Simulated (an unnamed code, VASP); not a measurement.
**One calculation of YMg2GaC6N6, two programs**

```
Y Mg Ga C N
1.0
     0.00000    5.69349    5.69349
     5.69349    0.00000    5.69349
     5.69349    5.69349    0.00000
Y Mg Ga C N
1 2 1 6 6
Direct
  0.50000 0.50000 0.50000
  0.25000 0.25000 0.25000
  0.75000 0.75000 0.75000
  0.00000 0.00000 0.00000
  0.81095 0.18905 0.18905
  0.18905 0.81095 0.18905
  0.18905 0.18905 0.81095
  0.18905 0.81095 0.81095
  0.81095 0.18905 0.81095
  0.81095 0.81095 0.18905
  0.70846 0.29154 0.29154
  0.29154 0.70846 0.29154
  0.29154 0.29154 0.70846
  0.29154 0.70846 0.70846
  0.70846 0.29154 0.70846
  0.70846 0.70846 0.29154
```

Alike in both runs: functional PBE; k mesh 4 × 4 × 4; occupations gaussian, width 0.1 eV; no spin polarisation.

The unnamed code relaxed the structure, and its values are those at the end. VASP's run is a single point on that final structure, the one shown.

|  | VASP | unnamed code |
| --- | --- | --- |
| version | VASP 6.6.1 | unnamed code |
| potentials or method | VASP PAW PBE potentials, release 64 (Y_sv, Mg, Ga_d, C, N) | scalar-relativistic, plane waves, PAW |
| plane-wave cutoff (eV) | 520 | 420 |
| valence electrons in the cell | 82 | 98 |

The unnamed code gave:

```
gap on the k mesh at the Fermi level (eV) : 0.57
least direct gap on the mesh (eV)         : 0.61
pressure (GPa)                            : 0.2
rms of the force components (eV/Å)        : 0.002
```

**Question.** What did VASP give for the same quantities?

**Answer.** gap on the k mesh at the Fermi level (eV): 0.58; least direct gap on the mesh (eV): 0.62; pressure (GPa): 0.6; rms of the force components (eV/Å): 0.207.

One of these differences is far larger than is usual between the two programs; its cause wasn't traced. VASP's potentials hold 82 valence electrons a cell and the unnamed code's 98, so a difference there can come from the potentials and not from the codes.

Noted on VASP's run: the standard files for N, O and F lose accuracy on very short bonds.

Time and hardware:

|  | unnamed code | VASP |
| --- | --- | --- |
| wall time | 37 s | not given |
| run on | 1 thread | 1 core |
| processor | AMD EPYC 9R45 (Zen 5) | Intel Xeon 6975P-C (Granite Rapids) |
| launch command | `dft run input.yaml --threads 1 --pin off --max-ram 2560MiB --backend cpu --events-out ev --progress --plain --runs-dir out` | `mpirun -np 1 vasp_std > vasp.out` |

Each run was timed once on a host shared with other jobs, which can slow it. The unnamed code's time covers its whole relaxation, of 9 steps. The unnamed code was a development build.
